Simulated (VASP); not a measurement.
Set up this calculation in VASP 6.6.1, as the native input.

- Task: single point
- Functional: r2SCAN
- Dispersion: D4
- Potentials or basis: VASP PAW PBE potentials, release 64 (Mn_pv, S)
- Cutoff: 520 eV
- k mesh: 9 × 9 × 9
- Occupations: fermi-dirac, width 0.05 eV
- Spin: collinear spin, ferromagnetic start
- Starting moments: [4.0, 0.0] μB
- Dipole correction: no
- Further INCAR settings: ALGO = Normal; EDIFF = 1e-07; NBANDS = 20

Crystal: MnS.

```
CELL_PARAMETERS angstrom
0.00000 2.65558 2.65558
2.65558 0.00000 2.65558
2.65558 2.65558 0.00000
ATOMIC_POSITIONS crystal
Mn 0.00000 0.00000 0.00000
S 0.50000 0.50000 0.50000
```

One way to write it, as run:

POSCAR

```
MnS
1.0
    0.0000000000      2.6555815960      2.6555815960
    2.6555815960      0.0000000000      2.6555815960
    2.6555815960      2.6555815960      0.0000000000
Mn S
1 1
Direct
    0.0000000000      0.0000000000      0.0000000000
    0.5000000000      0.5000000000      0.5000000000
```

INCAR.step1

```
PREC = Accurate
ENCUT = 520
ISMEAR = -1
SIGMA = 0.05
LREAL = F
LASPH = T
NELM = 150
ISPIN = 2
MAGMOM = 4 0
LMAXMIX = 4
NBANDS = 20
GGA = PE
ALGO = Normal
EDIFF = 1E-4
LWAVE = T
LCHARG = F
```

INCAR.step2

```
PREC = Accurate
ENCUT = 520
EDIFF = 1E-7
ISMEAR = -1
SIGMA = 0.05
LREAL = F
LASPH = T
NELM = 150
ALGO = Normal
ISIF = 2
LWAVE = F
LCHARG = T
ISPIN = 2
MAGMOM = 4 0
LORBIT = 11
LMAXMIX = 4
METAGGA = R2SCAN
LMIXTAU = T
IVDW = 13
VDW_S6 = 1.0
VDW_S8 = 0.6018749
VDW_A1 = 0.51559235
VDW_A2 = 5.77342911
LELF = T
LVHAR = T
NBANDS = 20
ISTART = 1
```

KPOINTS

```
Automatic mesh
0
Gamma
  9 9 9
```

Potentials or basis: VASP PAW PBE potentials, release 64 (Mn_pv, S).

Run with:

```console
$ cat potpaw_PBE.64/Mn_pv/POTCAR potpaw_PBE.64/S/POTCAR > POTCAR
$ cp INCAR.step1 INCAR
$ mpirun -np 1 vasp_std > vasp.out
$ cp INCAR.step2 INCAR
$ mpirun -np 1 vasp_std > vasp.out
```

Results of the run:

```json
{"Pressure": "-5.0 GPa", "Band gap on the k mesh": "0.32 eV (least direct gap 2.09 eV)", "Net moment": "5.00 μB per cell", "Site moments": "Mn +4.53; S +0.13 μB", "Valence electrons inside the program's atomic spheres": "Mn 11.23; S 3.77", "Dispersion energy per atom": "-0.138 eV"}
```

Caveat: the cell stands under tension; the PAW data sets were made with another functional, which shifts forces and pressure a little; an odd mesh through Γ misses points on the zone boundary, where band edges can lie; a cell with one magnetic atom can't hold antiferromagnetic order, which such compounds often take.

Run time: 2.2 min on 1 thread of Intel(R) Xeon(R) Platinum 8488C (Sapphire Rapids) (shared host), peak memory 0.2 GiB.
